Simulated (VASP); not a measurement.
CsBa3:

```
Cs Ba
1.0
     6.60437    0.00000    0.00000
     0.00000    6.60437    0.00000
     0.00000    0.00000    6.60437
Cs Ba
1 3
Direct
  0.00000 0.00000 0.00000
  0.00000 0.50000 0.50000
  0.50000 0.00000 0.50000
  0.50000 0.50000 0.00000
```

Base run:

- Program: VASP 6.6.1
- Functional: PBEsol
- Potentials or basis: VASP PAW PBE potentials, release 64 (Cs_sv, Ba_sv)
- Cutoff: 520 eV
- k mesh: 4 × 4 × 4
- Occupations: fermi-dirac, width 0.1 eV
- Spin: no spin polarisation

Its results: band gap on the k mesh zero (an odd number of electrons rules out a gap without spin polarisation); pressure -0.5 GPa.

Task: The run is repeated on the same cell with these changes: functional from PBEsol to RPBE; further incar settings from ALGO = Normal; EDIFF = 1e-06; NBANDS = 28 to ALGO = Normal; EDIFF = 1e-07; NBANDS = 28. What comes out?

Result: Band gap on the k mesh zero (an odd number of electrons rules out a gap without spin polarisation); pressure 0.6 GPa.

Caveats: the PAW data sets were made with another functional, which shifts forces and pressure a little; spin-orbit coupling is left out, which moves the levels of the heavy elements.

Wall-clock times with 4 atoms in the input: PBEsol single point, 77 s; RPBE single point, 85 s. They ran on one MPI rank of Intel Xeon Platinum 8375C (Ice Lake). Launch command: `mpirun -np 1 vasp_std > vasp.out`. Each time covers all that its run computed. The hosts were shared with other jobs, which can slow a run.
